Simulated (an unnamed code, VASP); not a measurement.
Sc3NbO2: VASP beside the unnamed code

```xyz
6
Lattice="5.4665 0.0000 0.0000 -2.7332 4.7341 0.0000 0.0000 0.0000 7.7161" Properties=species:S:1:pos:R:3 pbc="T T T"
Sc    0.0000    3.1561    0.0000
Sc    2.7332    1.5780    0.0000
Sc    0.0000    0.0000    0.0000
Nb    0.0000    0.0000    3.8580
O     0.0000    0.0000    1.9735
O     0.0000    0.0000    5.7426
```

Alike in both runs: functional PBE; k mesh 6 × 6 × 4; occupations gaussian, width 0.1 eV; no spin polarisation.

The unnamed code relaxed the structure, and its values are those at the end. VASP's run is a single point on that final structure, the one shown.

|  | VASP | unnamed code |
| --- | --- | --- |
| version | VASP 6.6.1 | unnamed code |
| potentials or method | VASP PAW PBE potentials, release 64 (Sc_sv, Nb_sv, O_h) | scalar-relativistic, plane waves, PAW |
| plane-wave cutoff (eV) | 1340 | 420 |
| valence electrons in the cell | 58 | 58 |

```tsv
	VASP	unnamed code	unnamed code less VASP
gap on the k mesh at the Fermi level (eV)	none	none	-
pressure (GPa)	0.2	0.1	-0.04
rms of the force components (eV/Å)	0.041	0.000	-0.0411
```

A gap of «none» marks a metal or a gap that the smearing closes. With one functional, cell and mesh, what is left measures potentials, basis and numerics.

Cost of the runs:

|  | VASP | unnamed code |
| --- | --- | --- |
| wall time | not given | 99 s |
| run on | 1 core | 1 thread |
| processor | Intel Xeon Platinum 8124M (Skylake/Cascade Lake) | Intel Xeon at 2.7 GHz |
| launch command | `mpirun -np 1 vasp_std > vasp.out` | `dft run input.yaml --threads 1 --pin off --max-ram 2560MiB --backend cpu --events-out ev --progress --plain --runs-dir out` |

Each time is that of a single run on a shared host, so it is rough. The unnamed code's time covers its whole relaxation, of 14 steps. The unnamed code was a development build.
